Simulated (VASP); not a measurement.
Input of a VASP 6.6.1 run:

POSCAR

```
SnSe2
1.0
    3.7637954234      0.0000000000      0.0000000000
   -1.8818977117      3.2595424513      0.0000000000
    0.0000000000      0.0000000000      6.6285557545
Sn Se
1 2
Direct
    0.0000000000      0.0000000000      0.0000000000
    0.3333333333      0.6666666667      0.2409924231
    0.6666666667      0.3333333333      0.7590075769
```

File INCAR.step1:

```
SYSTEM = SnSe2
ALGO     = Normal         ! electronic algorithm
EDIFF    = 1E-5           ! SCF threshold, eV
ENCUT    = 550            ! plane-wave cutoff, eV
GGA      = PE             ! functional
GGA_COMPAT= .False.      
ISMEAR   = 0              ! smearing method
LASPH    = .True.         ! aspherical terms in the spheres
LCHARG   = .False.        ! write CHGCAR
LREAL    = .False.        ! projectors in reciprocal space
LWAVE    = .True.         ! write WAVECAR
NBANDS   = 20             ! bands
NELM     = 120            ! most SCF steps
PREC     = Accurate       ! precision mode
SIGMA    = 0.01           ! smearing width, eV
```

INCAR.step2

```
SYSTEM = SnSe2
ALGO     = Normal         ! electronic algorithm
EDIFF    = 1E-6           ! SCF threshold, eV
ENCUT    = 550            ! plane-wave cutoff, eV
GGA_COMPAT= .False.      
ISIF     = 2              ! what is computed and relaxed
ISMEAR   = 0              ! smearing method
ISTART   = 1            
LASPH    = .True.         ! aspherical terms in the spheres
LCHARG   = .False.        ! write CHGCAR
LMIXTAU  = .True.       
LREAL    = .False.        ! projectors in reciprocal space
LWAVE    = .False.        ! write WAVECAR
METAGGA  = R2SCAN         ! meta-GGA
NBANDS   = 20             ! bands
NELM     = 120            ! most SCF steps
PREC     = Accurate       ! precision mode
SIGMA    = 0.01           ! smearing width, eV
```

The input KPOINTS:

```
k-points
0
Gamma
  6 6 4
  0 0 0
```

Potentials or basis: VASP PAW PBE potentials, release 64 (Sn_d, Se).

Run with:

```sh
$ cat potpaw_PBE.64/Sn_d/POTCAR potpaw_PBE.64/Se/POTCAR > POTCAR
$ cp INCAR.step1 INCAR
$ mpirun -np 1 vasp_std > vasp.out
$ cp INCAR.step2 INCAR
$ mpirun -np 1 vasp_std > vasp.out
```

Task: Estimate the largest force.

Result: 0.014 eV/Å.

Task: What does it give for the pressure?

Result: 2.0 GPa.

Task: Predict the band gap on the k mesh.

Result: 0.92 eV (least direct gap 1.45 eV).

Forces in eV/Å, atoms in the order of the input:
```
Sn   0.000  0.000  0.000
Se   0.000  0.000  0.014
Se   0.000  0.000 -0.014
```

Caveat: the cell differs from its parent crystal (in-plane strain -0.02, then relaxed in part); the PAW data sets were made with another functional, which shifts forces and pressure a little; spin-orbit coupling is left out, which moves the levels of the heavy elements. A k mesh can miss the band edges.

The r2SCAN single point behind this (3 atoms in its input) took 3.4 min (wall time) on one MPI rank of Intel Xeon (Emerald Rapids). The host was shared, so the time is rough.
